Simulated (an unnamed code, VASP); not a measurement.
**Two plane-wave programs on GaN**

INCAR

```
PREC = Accurate
ENCUT = 1330
EDIFF = 1E-6
ISMEAR = 0
SIGMA = 0.02
LREAL = F
LASPH = T
NELM = 120
ALGO = Normal
ISIF = 2
LWAVE = F
LCHARG = F
NBANDS = 16
GGA_COMPAT = F
```

KPOINTS

```
Automatic mesh
0
Gamma
  12 12 12
```

The input POSCAR:

```
GaN
1.0
    0.0000000000      2.0535000000      2.0535000000
    2.0535000000      0.0000000000      2.0535000000
    2.0535000000      2.0535000000      0.0000000000
Ga N
1 1
Direct
    0.0000000000      0.0000000000      0.0000000000
    0.5000000000      0.5000000000      0.5000000000
```

Input for the unnamed code:

```yaml
crystal:
  lattice:
    - [0.0, 2.0535, 2.0535]
    - [2.0535, 0.0, 2.0535]
    - [2.0535, 2.0535, 0.0]
  atoms:
    - { symbol: Ga, position: [0.0, 0.0, 0.0] }
    - { symbol: "N", position: [0.5, 0.5, 0.5] }
basis:
  ecutwfc: 420
kpoints:
  mp_grid: { grid: [12, 12, 12] }
hamiltonian:
  xc: lda
scf:
  occupations: { method: gaussian, width: 0.02 }
output:
  forces: true
  stress: true
  eigenvalues: true
```

Alike in both runs: task single point; functional LDA; k mesh 12 × 12 × 12; occupations gaussian, width 0.02 eV; no spin polarisation.

```csv
,VASP,unnamed code
version,VASP 6.6.1,unnamed code
potentials or method,"VASP PAW LDA potentials, release 64 (Ga_d, N_h)","scalar-relativistic, plane waves, PAW"
plane-wave cutoff (eV),1330,420
valence electrons in the cell,18,18
```

The unnamed code gave:

| Item | Value |
| --- | --- |
| gap on the k mesh at the Fermi level (eV) | 0.96 |
| least direct gap on the mesh (eV) | 3.95 |
| pressure (GPa) | 15.1 |

Problem. Estimate VASP's values.

Solution. gap on the k mesh at the Fermi level (eV): 0.98; least direct gap on the mesh (eV): 3.98; pressure (GPa): 16.8.

LDA's correlation is that of Perdew and Zunger in VASP and of Perdew and Wang (1992) in the unnamed code.

How long it took:

- unnamed code: 1.9 s of wall time on 1 thread (processor not recorded), started by `dft run input.yaml --threads 1 --pin off --max-ram 1228MiB --backend cpu --events-out ev --progress --plain --runs-dir out`.

Each run was timed once on a host shared with other jobs, which can slow it. A time includes anything else that the run computed. The unnamed code was a development build. These times show the scale of the cost.
